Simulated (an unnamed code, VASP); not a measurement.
**Bi3B2: VASP beside the unnamed code**

```
B Bi
1.0
     6.79596    0.00000    0.00000
    -3.39798    5.88548    0.00000
     0.00000    0.00000    3.61081
B Bi
2 3
Direct
  0.66667 0.33333 0.50000
  0.33333 0.66667 0.50000
  0.50000 0.00000 0.00000
  0.00000 0.50000 0.00000
  0.50000 0.50000 0.00000
```

Alike in both runs: functional PBE; k mesh 6 × 6 × 10; occupations gaussian, width 0.1 eV; no spin polarisation.

The unnamed code relaxed the structure, and its values are those at the end. VASP's run is a single point on that final structure, the one shown.

|  | VASP | unnamed code |
| --- | --- | --- |
| version | VASP 6.6.1 | unnamed code |
| potentials or method | VASP PAW PBE potentials, release 64 (B, Bi_d) | scalar-relativistic, plane waves, PAW |
| plane-wave cutoff (eV) | 520 | 420 |
| valence electrons in the cell | 51 | 51 |

|  | VASP | unnamed code | unnamed code less VASP |
| --- | --- | --- | --- |
| gap on the k mesh at the Fermi level (eV) | none | none | - |
| pressure (GPa) | 0.0 | 0.0 | +0.03 |

A gap of «none» marks a metal or a gap that the smearing closes. With one functional, cell and mesh, what is left measures potentials, basis and numerics.

Spin-orbit coupling is off throughout.

Run times:

- unnamed code: 67 s of wall time on 1 thread of an Arm Neoverse V1, started by `dft run input.yaml --threads 1 --pin off --max-ram 2560MiB --backend cpu --events-out ev --progress --plain --runs-dir out`.

Each run was timed once on a host shared with other jobs, which can slow it. The unnamed code's time covers its whole relaxation, of 5 steps. The unnamed code was a development build. These times show the scale of the cost.
